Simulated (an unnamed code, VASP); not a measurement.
**One calculation of Co, two programs**

File INCAR:

```
ALGO = Normal
EDIFF = 1E-7
ENCUT = 520
GGA = PE
ISIF = 2
ISMEAR = -1
ISPIN = 2
LASPH = T
LCHARG = F
LMAXMIX = 4
LORBIT = 11
LREAL = F
LWAVE = F
MAGMOM = 1.707 1.707 1.725 1.725
NBANDS = 30
NELM = 150
PREC = Accurate
SIGMA = 0.05
```

Contents of KPOINTS:

```
k-points
0
Gamma
  16 16 5
```

Contents of POSCAR:

```
Co
1.0
    2.5912379112      0.0000000000      0.0000000000
   -1.2956189556      2.2440778584      0.0000000000
    0.0000000000      0.0000000000      8.3928652553
Co
4
Direct
    1.0000000000      0.0000000000      1.0000000000
    0.0000000000      0.0000000000      0.5000000000
    0.3333333333      0.6666666667      0.2500000000
    0.6666666667      0.3333333333      0.7500000000
```

Input for the unnamed code:

```yaml
crystal:
  lattice:
    - [2.5912379112, 0.0, 0.0]
    - [-1.2956189556, 2.2440778584, 0.0]
    - [0.0, 0.0, 8.3928652553]
  atoms:
    - { symbol: Co, position: [1.0, 0.0, 1.0], spin: 1.707 }
    - { symbol: Co, position: [0.0, 0.0, 0.5], spin: 1.707 }
    - { symbol: Co, position: [0.3333333333, 0.6666666667, 0.25], spin: 1.725 }
    - { symbol: Co, position: [0.6666666667, 0.3333333333, 0.75], spin: 1.725 }
hamiltonian:
  xc: pbe
  pseudopotentials:
    kind: paw
    paw:
      Co: "pseudopotentials/Co.paw"
basis:
  ecutwfc: 420
  fft_grid_basis: typed
kpoints:
  mp_grid: { grid: [16, 16, 5], shift: [0, 0, 0] }
magnetization:
  spin_polarized: true
scf:
  occupations: { method: fermi_dirac, width: 0.05 }
  lower_state_search: "off"
output:
  stress: true
```

Alike in both runs: task single point; functional PBE; k mesh 16 × 16 × 5; occupations fermi-dirac, width 0.05 eV; collinear spin.

|  | VASP | unnamed code |
| --- | --- | --- |
| version | VASP 6.6.1 | unnamed code |
| potentials or method | VASP PAW PBE potentials, release 64 (Co) | plane waves (420 eV) with PAW, scalar-relativistic |
| plane-wave cutoff (eV) | 520 | 420 |
| valence electrons in the cell | 36 | 68 |

VASP gave:

- pressure (GPa): -18.4
- traceless stress, the component that is largest in VASP (GPa): 0.01
- net moment per atom (μB): 1.72
- size of the moment on the site where the two differ most (μB): 1.77

Estimate the unnamed code's values.

pressure (GPa): -18.2; traceless stress, the component that is largest in VASP (GPa): 0.17; net moment per atom (μB): 1.73; size of the moment on the site where the two differ most (μB): 1.82.

Site moments also hang on the region over which each program counts them. VASP's potentials hold 36 valence electrons a cell and the unnamed code's 68, so a difference there can come from the potentials and not from the codes.

Cost of the runs:

|  | unnamed code | VASP |
| --- | --- | --- |
| wall time | 64 s | not given |
| run on | 1 thread | 1 core |
| processor | Intel Xeon Platinum 8259CL (Skylake/Cascade Lake) | AMD EPYC 9R45 (Zen 5) |
| launch command | `dft run input.yaml --threads 1 --pin off --max-ram 3584MiB --backend cpu --events-out ev --progress --plain --runs-dir out` | `mpirun -np 1 vasp_std > vasp.out` |

Each run was timed once on a shared host, so it is rough. A run may also have computed things that aren't shown. The unnamed code was a development build.
